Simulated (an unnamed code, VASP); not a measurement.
## CoC18: VASP beside the unnamed code

```
C Co
1.0
     7.39800    0.00000    0.00000
    -3.69900    6.40686    0.00000
     0.00000    0.00000   11.00000
C Co
18 1
Direct
  0.00000 0.00000 0.09091
  0.22222 0.11111 0.09091
  0.00000 0.33333 0.09091
  0.22222 0.44444 0.09091
  0.00000 0.66667 0.09091
  0.22222 0.77778 0.09091
  0.33333 0.00000 0.09091
  0.55556 0.11111 0.09091
  0.33333 0.33333 0.09091
  0.55556 0.44444 0.09091
  0.33333 0.66667 0.09091
  0.55556 0.77778 0.09091
  0.66667 0.00000 0.09091
  0.88889 0.11111 0.09091
  0.66667 0.33333 0.09091
  0.88889 0.44444 0.09091
  0.66667 0.66667 0.09091
  0.88889 0.77778 0.09091
  0.41245 0.49050 0.25636
```

Alike in both runs: task relaxation of the atoms; functional PBE; k mesh 2 × 2 × 1; occupations fermi-dirac, width 0.02 eV; collinear spin.

```csv
,VASP,unnamed code
version,VASP 6.6.1,unnamed code
potentials or method,"VASP PAW PBE potentials, release 64 (C, Co)","scalar-relativistic, plane waves, PAW"
plane-wave cutoff (eV),520,420
valence electrons in the cell,81,89
```

The unnamed code gave:

| Property | Result |
| --- | --- |
| net moment per atom (μB) | 0.10 |
| size of the moment on the site where the two differ most (μB) | 1.32 |

Which values does VASP return?

net moment per atom (μB): 0.10; size of the moment on the site where the two differ most (μB): 1.38.

Site moments also hang on the region over which each program counts them. VASP's potentials hold 81 valence electrons a cell and the unnamed code's 89, so a difference there can come from the potentials and not from the codes.

The k mesh is coarse, so the values compare programs but aren't converged.

Time and hardware:

- unnamed code: 147 s of wall time on 2 threads of an Intel Xeon 6975P-C (Granite Rapids), started by `dft run input.yaml --threads 2 --pin off --max-ram 5120MiB --backend cpu --events-out ev --progress --plain --runs-dir out`.

Each time is that of a single run on a shared host, so it is rough. The unnamed code's time covers its whole relaxation, of 9 steps. The unnamed code was a development build. These times show the scale of the cost.
